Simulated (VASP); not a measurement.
# Si16H6O in VASP: a series of runs

Si16H6O is run at these levels: PBEsol; tasks: single point.

Everything below comes from runs of VASP 6.6.1. Logs are shortened: lines on timing, memory, paths and dates and some standing lists are left out, and cuts for length are marked.

**1. The cell of the first run**

The cell holds a slab with vacuum, 23 atoms: a = 7.679 Å, b = 7.679 Å, c = 18.419 Å, α = 90.00°, β = 90.00°, γ = 60.00°.

**2. Single point, PBEsol**

INCAR

```
PREC     = Accurate       # precision mode
ENCUT    = 520            # plane-wave cutoff, eV
EDIFF    = 1E-7           # SCF threshold, eV
ISMEAR   = -1             # smearing method
SIGMA    = 0.02           # smearing width, eV
LREAL    = Auto         
LASPH    = True           # aspherical terms in the spheres
NELM     = 100            # most SCF steps
ALGO     = Normal         # electronic algorithm
ISIF     = 2              # what is computed and relaxed
LWAVE    = False          # write WAVECAR
LCHARG   = False          # write CHGCAR
GGA      = PS             # functional
NBANDS   = 55             # bands
```

KPOINTS

```
regular mesh
0
Gamma
  2 2 1
```

POSCAR

```
Si16H6O
1.0
    7.6791800000      0.0000000000      0.0000000000
    3.8395900000      6.6503650000      0.0000000000
    0.0000000000      0.0000000000     18.4187650000
H Si O
6 16 1
Direct
    0.1666667000      0.1666667000      0.0542925000
    0.6666667000      0.1666667000      0.0542925000
    0.1666667000      0.6666667000      0.0542925000
    0.6666667000      0.6666667000      0.0542925000
    0.6906000527      0.2639605759      0.4320924587
    0.6731320765      0.4752877665      0.4360703600
    0.1666667000      0.1666667000      0.1357311000
    0.6666667000      0.1666667000      0.1357311000
    0.1666667000      0.6666667000      0.1357311000
    0.6666667000      0.6666667000      0.1357311000
   -0.1666663488      0.3322332652      0.1725887740
    0.3314850496      0.3356335976      0.1784345770
   -0.1657628846      0.8319296257      0.1762797053
    0.3373782778      0.8377659033      0.1853834254
   -0.1677772851      0.3112368154      0.2960646722
    0.2850437447      0.3223131850      0.3060976094
   -0.1810116347      0.8018580626      0.3014197556
    0.2728051586      0.8161825341      0.3202393895
   -0.0646147341      0.0031176721      0.3604244112
    0.4653423098     -0.0333393822      0.3044898239
   -0.0375483812      0.4883514297      0.3638177131
    0.4928206488      0.4606381497      0.3330857488
    0.5832028217      0.4148915507      0.4318780946
```

Potentials or basis: VASP PAW PBE potentials, release 64 (H, Si, O).

On the command line:

```
$ cat potpaw_PBE.64/H/POTCAR potpaw_PBE.64/Si/POTCAR potpaw_PBE.64/O/POTCAR > POTCAR
$ mpirun -np 1 vasp_std > vasp.out
```

OUTCAR:

```text
PREC = Accurate
   ENCUT = 520
   EDIFF = 1E-7
   ISMEAR = -1
   LREAL = Auto
   LASPH = True
   NELM = 100
   ISIF = 2
   GGA = PS

 ion  position               nearest neighbor table
   1  0.167  0.167  0.054-   7 1.50
   2  0.667  0.167  0.054-   8 1.50
   3  0.167  0.667  0.054-   9 1.50
   4  0.667  0.667  0.054-  10 1.50
   5  0.691  0.264  0.432-  23 1.03
   6  0.673  0.475  0.436-  23 1.01
   7  0.167  0.167  0.136-   1 1.50  11 2.32  12 2.36  14 2.37
   8  0.667  0.167  0.136-   2 1.50  11 2.31  13 2.35  12 2.36
   9  0.167  0.667  0.136-   3 1.50  13 2.33  12 2.34  14 2.45
  10  0.667  0.667  0.136-   4 1.50  11 2.33  13 2.34  14 2.37
  11  0.833  0.332  0.173-  15 2.28   8 2.31   7 2.32  10 2.33
  12  0.331  0.336  0.178-   9 2.34   7 2.36   8 2.36  16 2.39
  13  0.834  0.832  0.176-  17 2.33   9 2.33  10 2.34   8 2.35
  14  0.337  0.838  0.185-   7 2.37  10 2.37   9 2.45  18 2.55  20 2.78
  15  0.832  0.311  0.296-  11 2.28  22 2.36  19 2.40  21 2.40
  16  0.285  0.322  0.306-  20 2.37  22 2.37  12 2.39  21 2.39
  17  0.819  0.802  0.301-  13 2.33  20 2.35  21 2.38  19 2.40
  18  0.273  0.816  0.320-  20 2.31  19 2.37  22 2.40  14 2.55
  19  0.935  0.003  0.360-  18 2.37  17 2.40  15 2.40
  20  0.465  0.967  0.304-  18 2.31  17 2.35  16 2.37  14 2.78
  21  0.962  0.488  0.364-  17 2.38  16 2.39  15 2.40
  22  0.493  0.461  0.333-  23 1.92  15 2.36  16 2.37  18 2.40
  23  0.583  0.415  0.432-   6 1.01   5 1.03  22 1.92

  LATTYP: Found a hexagonal cell.
 ALAT       =     7.6791800344
 C/A-ratio  =     2.3985327753

  Lattice vectors:

 A1 = (  -3.8395900000,  -6.6503650000,   0.0000000000)
 A2 = (   7.6791800000,   0.0000000000,   0.0000000000)
 A3 = (   0.0000000000,   0.0000000000,  18.4187650000)

Analysis of symmetry for initial positions (statically):
=====================================================================
 Subroutine PRICEL returns:
 Original cell was already a primitive cell.

 Routine SETGRP: Setting up the symmetry group for a
 hexagonal supercell.

 Subroutine GETGRP returns: Found  1 space group operations
 (whereof  1 operations were pure point group operations)
 out of a pool of 24 trial point group operations.

The static configuration has the point symmetry C_1 .

Analysis of symmetry for dynamics (positions and initial velocities):
=====================================================================
 Subroutine PRICEL returns:
 Original cell was already a primitive cell.

 Routine SETGRP: Setting up the symmetry group for a
 hexagonal supercell.

 Subroutine GETGRP returns: Found  1 space group operations
 (whereof  1 operations were pure point group operations)
 out of a pool of 24 trial point group operations.

The dynamic configuration has the point symmetry C_1 .

 Subroutine INISYM returns: Found  1 space group operations
 (whereof  1 operations are pure point group operations),
 and found     1 'primitive' translations

----------------------------------------------------------------------------------------

                                     Primitive cell

  volume of cell :     940.6344

  direct lattice vectors                    reciprocal lattice vectors
     7.679180000  0.000000000  0.000000000     0.130222237 -0.075183843  0.000000000
     3.839590000  6.650365000  0.000000000     0.000000000  0.150367687  0.000000000
     0.000000000  0.000000000 18.418765000     0.000000000  0.000000000  0.054292457

  length of vectors
     7.679180000  7.679180034 18.418765000     0.150367687  0.150367687  0.054292457

  position of ions in fractional coordinates (direct lattice)
     0.166666700  0.166666700  0.054292500
     0.666666700  0.166666700  0.054292500
     0.166666700  0.666666700  0.054292500
     0.666666700  0.666666700  0.054292500
     0.690600053  0.263960576  0.432092459
     0.673132076  0.475287767  0.436070360
[... 15 lines left out ...]
     0.492820649  0.460638150  0.333085749
     0.583202822  0.414891551  0.431878095

  ion indices of the primitive-cell ions
   primitive index   ion index
                 1           1
                 2           2
                 3           3
                 4           4
                 5           5
                 6           6
[... 15 lines left out ...]
                22          22
                23          23

----------------------------------------------------------------------------------------

 KPOINTS: regular mesh

Automatic generation of k-mesh.
 Grid dimensions read from file:
 generate k-points for:    2    2    1

 Generating k-lattice:

  Cartesian coordinates                     Fractional coordinates (reciprocal lattice)
     0.065111119 -0.037591922  0.000000000     0.500000000 -0.000000000  0.000000000
     0.000000000  0.075183843  0.000000000     0.000000000  0.500000000  0.000000000
     0.000000000  0.000000000  0.054292457     0.000000000  0.000000000  1.000000000

  Length of vectors
     0.075183844  0.075183843  0.054292457

  Shift w.r.t. Gamma in fractional coordinates (k-lattice)
     0.000000000  0.000000000  0.000000000

 Subroutine IBZKPT returns following result:
 ===========================================

 Found      4 irreducible k-points:

 Following reciprocal coordinates:
            Coordinates               Weight
  0.000000  0.000000  0.000000      1.000000
  0.500000  0.000000  0.000000      1.000000
  0.500000  0.500000  0.000000      1.000000
  0.000000  0.500000  0.000000      1.000000
   k-points           NKPTS =      4   k-points in BZ     NKDIM =      4   number of bands    NBANDS=     55
   number of dos      NEDOS =    301   number of ions     NIONS =     23
   total plane-waves  NPLWV = 504000
   dimension x,y,z NGX =    60 NGY =   60 NGZ =  140
   dimension x,y,z NGXF=   120 NGYF=  120 NGZF=  280
   ions per type =               6  16   1
   NGX,Y,Z   is equivalent  to a cutoff of  12.99, 12.99, 12.64 a.u.
   NGXF,Y,Z  is equivalent  to a cutoff of  25.98, 25.98, 25.27 a.u.
 SYSTEM =  unknown system
   PREC   = accura    normal or accurate (medium, high low for compatibility)
   ISTART =      0    job   : 0-new  1-cont  2-samecut
   ICHARG =      2    charge: 1-file 2-atom 10-const
   ISPIN  =      1    spin polarized calculation?
   LNONCOLLINEAR =      F non collinear calculations
   LSORBIT =      F    spin-orbit coupling
   LASPH  =      T    aspherical Exc in radial PAW
   ENCUT  =  520.0 eV  38.22 Ry    6.18 a.u.  14.28 14.28 34.25*2*pi/ulx,y,z
   NELM   =    100;   NELMIN=  2; NELMDL= -5     # of ELM steps
   EDIFF  = 0.1E-06   stopping-criterion for ELM
   LREAL  =      T    real-space projection
   EDIFFG = 0.1E-05   stopping-criterion for IOM
   NSW    =      0    number of steps for IOM
   IBRION =     -1    ionic relax: 0-MD 1-quasi-New 2-CG
   NFREE  =      0    steps in history (QN), initial steepest desc. (CG)
   ISIF   =      2    stress and relaxation
   ISYM   =      2    0-nonsym 1-usesym 2-fastsym
   POTIM  = 0.5000    time-step for ionic-motion
   TEBEG  =    0.0;   TEEND  =   0.0 temperature during run
   PSTRESS=    0.0 pullay stress
   NELECT =      76.0000    total number of electrons
   NUPDOWN=      -1.0000    fix difference up-down
   EMIN   =  10.00;   EMAX   =-10.00  energy-range for DOS
   EFERMI =   0.00;   METHOD = LEGACY
   ISMEAR =    -1;   SIGMA  =   0.02  broadening in eV -4-tet -1-fermi 0-gaus
   EFERMI_NEDOS =   21; number of points for ismear=-14 and -15
   IALGO  =     38    algorithm
   IMIX   =      4    mixing-type and parameters
     AMIX     =   0.40;   BMIX     =  1.00
     AMIX_MAG =   1.60;   BMIX_MAG =  1.00
  volume/ion in A,a.u.               =      40.90       275.99
  Fermi-wavevector in a.u.,A,eV,Ry     =   0.707738  1.337431  6.815061  0.500893
  Thomas-Fermi vector in A             =   1.793866
   LORBIT       =      0    0 simple, 1 ext, 2 COOP (PROOUT), +10 PAW based schemes
   GGA     = PS    functional components
   LHFCALC =     F    Hartree Fock is set to
   AEXX    =    0.0000 exact exchange contribution
   IVDW    =     0    specifies the selected vdW correction
   LEPSILON=     F    determine dielectric tensor
   LRPA    =     F    only Hartree local field effects (RPA)
 non-spin polarized calculation
  energy-cutoff  :      520.00
  volume of cell :      940.63
 maximum number of plane-waves:     25382
 NGX is ok and might be reduce to    60

 number of electron      76.0000002 magnetization

 Free energy of the ion-electron system (eV)
  ---------------------------------------------------
  ext. energy  EPLUGINS =         0.00000000
  ---------------------------------------------------
  free energy    TOTEN  =      -113.91451932 eV

  energy without entropy =     -113.91451907  energy(sigma->0) =     -113.91451920

 E-fermi :  -0.8425     XC(G=0):  -4.3260

 val. band max:       -1.1386644724   @ k =   0.5000   0.5000   0.0000
 cond. band min:      -0.5614204042   @ k =   0.0000   0.0000   0.0000
 fundamental gap:      0.5772440682
 Fermi energy:        -0.8425277998

 k-point     1 :       0.0000    0.0000    0.0000
  band No.  band energies     occupation
      1     -24.0403      2.00000
      2     -12.4620      2.00000
      3     -11.3211      2.00000
      4     -11.1923      2.00000
      5     -10.4513      2.00000
      6     -10.2935      2.00000
[... 42 lines left out ...]
     49       1.6046      0.00000
     50       1.9586      0.00000

 k-point     2 :       0.5000    0.0000    0.0000
  band No.  band energies     occupation
      1     -24.0403      2.00000
      2     -11.9364      2.00000
      3     -11.5838      2.00000
      4     -11.3135      2.00000
      5     -10.8318      2.00000
      6     -10.4930      2.00000
[... 42 lines left out ...]
     49       2.6192      0.00000
     50       2.6625      0.00000

 k-point     3 :       0.5000    0.5000    0.0000
  band No.  band energies     occupation
      1     -24.0403      2.00000
      2     -11.8324      2.00000
      3     -11.7116      2.00000
      4     -11.2769      2.00000
      5     -10.8255      2.00000
      6     -10.5352      2.00000
[... 42 lines left out ...]
     49       2.6116      0.00000
     50       2.7372      0.00000

 k-point     4 :       0.0000    0.5000    0.0000
  band No.  band energies     occupation
      1     -24.0403      2.00000
      2     -11.8346      2.00000
      3     -11.7342      2.00000
      4     -11.2835      2.00000
      5     -10.8440      2.00000
      6     -10.4773      2.00000
[... 42 lines left out ...]
     49       2.5590      0.00000
     50       2.6774      0.00000
 [bands above 50 left out]

------------------------ aborting loop because EDIFF is reached ----------------------------------------

  FORCE on cell =-STRESS in cart. coord.  units (eV):
  Direction    XX          YY          ZZ          XY          YZ          ZX
  --------------------------------------------------------------------------------------
  -------------------------------------------------------------------------------------
  Total       -4.6466514     -2.2104158      1.0593804     -0.1220928      0.0906312      0.2058727
  in kB       -7.9146158     -3.7649892      1.8044368     -0.2079600      0.1543717      0.3506618
  external PRESSURE =      -3.2917227 kB  Pullay stress =       0.0000000 kB

 VOLUME and BASIS-vectors are now :
 -----------------------------------------------------------------------------
  energy-cutoff  :      520.00
  volume of cell :      940.63
      direct lattice vectors                 reciprocal lattice vectors
     7.679180000  0.000000000  0.000000000     0.130222237 -0.075183843  0.000000000
     3.839590000  6.650365000  0.000000000     0.000000000  0.150367687  0.000000000
     0.000000000  0.000000000 18.418765000     0.000000000  0.000000000  0.054292457

 POSITION                                       TOTAL-FORCE (eV/Angst)
 -----------------------------------------------------------------------------------
      1.91980      1.10839      1.00000         0.069015     -0.213545     -0.141526
      5.75939      1.10839      1.00000        -0.195482     -0.030525     -0.178487
      3.83959      4.43358      1.00000         0.202054      0.091008     -0.137154
      7.67918      4.43358      1.00000        -0.236076      0.088349     -0.170432
      6.31674      1.75543      7.95861        -0.037173     -0.054332      0.008888
      6.99401      3.16084      8.03188         0.058890      0.082331      0.029137
[... 15 lines left out ...]
      5.55312      3.06341      6.13503        -0.033109      0.012087     -0.033997
      6.07153      2.75918      7.95466        -0.002673     -0.031684      0.001022
 -----------------------------------------------------------------------------------
    total drift:                               -0.002185      0.001713      0.009433

  FREE ENERGIE OF THE ION-ELECTRON SYSTEM (eV)
  ---------------------------------------------------
  free  energy   TOTEN  =      -113.9145193187 eV

  energy  without entropy=     -113.9145190723  energy(sigma->0) =     -113.91451920
```

Run time: 5.5 min. Hardware: 1 thread of Intel Xeon 6975P-C (Granite Rapids), shared host; peak memory 0.97 GiB.

What came out:

- Free energy: -113.9145 eV
- Largest force: 0.473 eV/Å
- Band gap on the k mesh: 0.58 eV (least direct gap 0.61 eV)

Forces in eV/Å, atoms in the order of the input:
```
H    0.069 -0.214 -0.142
H   -0.195 -0.031 -0.178
H    0.202  0.091 -0.137
H   -0.236  0.088 -0.170
H   -0.037 -0.054  0.009
H    0.059  0.082  0.029
Si   0.159  0.104  0.077
Si  -0.241 -0.142  0.054
Si   0.163  0.123  0.426
Si   0.108 -0.024  0.004
Si   0.003  0.002  0.003
Si   0.000  0.003  0.006
Si   0.002  0.002  0.004
Si  -0.010  0.004  0.021
Si  -0.001  0.001  0.001
Si   0.003 -0.003  0.009
Si  -0.001  0.001 -0.002
Si   0.003 -0.016 -0.002
Si  -0.007  0.003  0.012
Si  -0.007  0.002  0.006
Si   0.001 -0.002  0.003
Si  -0.033  0.012 -0.034
O   -0.003 -0.032  0.001
```

Caveat: the k points lie up to 0.47 Å⁻¹ apart; there is no dipole correction, which matters where the two faces differ; the PAW data sets were made with another functional, which shifts forces and pressure a little.

**3. Single point, PBEsol**

INCAR

```
ALGO = Normal ; EDIFF = 1E-6
ENCUT = 520 ; GGA = PS
ISIF = 2 ; ISMEAR = -1
LASPH = True ; LCHARG = True
LELF = True ; LREAL = Auto
LVHAR = True ; LWAVE = False
NBANDS = 55 ; NELM = 60
PREC = Accurate ; SIGMA = 0.02
```

KPOINTS

```
k-points
0
Gamma
  2 2 1
```

POSCAR

```
Si16H6O
1.0
    7.6791800000      0.0000000000      0.0000000000
    3.8395900000      6.6503650000      0.0000000000
    0.0000000000      0.0000000000     18.4187650000
H Si O
6 16 1
Direct
    0.1666668792      0.1666675438      0.0542924566
    0.6666681814      0.1666675438      0.0542924566
    0.1666662146      0.6666701752      0.0542924566
    0.6666675168      0.6666701752      0.0542924566
    0.6910041600      0.2629329368      0.4390630968
    0.6733480583      0.4794624054      0.4215374918
    0.1666668792      0.1666675438      0.1357311416
    0.6666681814      0.1666675438      0.1357311416
    0.1666662146      0.6666701752      0.1357311416
    0.6666675168      0.6666701752      0.1357311416
   -0.1627855162      0.3511987688      0.1775254747
    0.3435936901      0.3321922932      0.1732743753
   -0.1808028354      0.8387659925      0.1781661257
    0.3348838360      0.8425552582      0.1839048384
   -0.1814700516      0.3231702320      0.2974900869
    0.2769995154      0.3119528026      0.3012959881
   -0.1703486521      0.7823329998      0.3024795636
    0.2795005538      0.8134891844      0.3167856260
   -0.0669329386      0.0019247064      0.3582542043
    0.4602452282     -0.0291713312      0.3116658473
   -0.0555293533      0.4916722616      0.3652850775
    0.4964022788      0.4518548982      0.3259990559
    0.5852338405      0.4167590801      0.4233400014
```

Potentials or basis: VASP PAW PBE potentials, release 64 (H, Si, O).

On the command line:

```
$ cat potpaw_PBE.64/H/POTCAR potpaw_PBE.64/Si/POTCAR potpaw_PBE.64/O/POTCAR > POTCAR
$ mpirun -np 1 vasp_std > vasp.out
```

Run time: 5.4 min. Hardware: 1 thread of Intel Xeon 6975P-C (Granite Rapids), shared host; peak memory 0.97 GiB.

It converged, with:

```
Free energy            : -112.9205 eV
Largest force          : 2.043 eV/Å
Band gap on the k mesh : 0.48 eV (least direct gap 0.53 eV)
```

Forces on the atoms (eV/Å):
```
H   -0.088 -0.213 -0.145
H   -0.132 -0.078 -0.154
H    0.187  0.105 -0.161
H   -0.213  0.020 -0.162
H   -0.217  1.203 -0.970
H    0.362 -0.022  0.368
Si   0.451  0.570 -0.052
Si   1.423  0.226  0.176
Si  -0.313  0.551  0.577
Si  -0.198  0.918 -0.417
Si  -0.853 -1.668 -0.815
Si  -1.353  0.328  0.608
Si   1.002 -0.664 -0.120
Si  -0.136 -0.404  0.168
Si   0.803 -1.249 -0.582
Si   0.473  1.053  0.307
Si  -0.453  1.808 -0.364
Si  -0.874 -0.149  0.105
Si   0.239 -0.216  0.087
Si   1.051 -0.874 -0.408
Si   0.950 -0.761  0.392
Si  -1.817  0.472  0.536
O   -0.294 -0.956  1.028
```

Levels at points of the mesh, in eV from the valence-band top:
```tsv
k point	band 34	band 35	band 36	band 37	band 38	band 39	band 40	band 41	band 42	band 43
(0.00, 0.00, 0.00)	-0.62	-0.49	-0.33	-0.27	-0.05	0.48	0.82	1.15	1.29	1.61
(0.50, 0.00, 0.00)	-1.52	-1.01	-0.80	-0.37	-0.06	0.75	1.26	1.71	2.24	2.34
(0.50, 0.50, 0.00)	-1.55	-0.91	-0.72	-0.38	0.00	0.82	1.43	1.72	2.12	2.28
(0.00, 0.50, 0.00)	-1.50	-0.99	-0.72	-0.24	-0.11	0.73	1.40	1.96	2.17	2.29
```

Caveat: the k points lie up to 0.47 Å⁻¹ apart; there is no dipole correction, which matters where the two faces differ; the PAW data sets were made with another functional, which shifts forces and pressure a little.

[end of part 1 of 2]
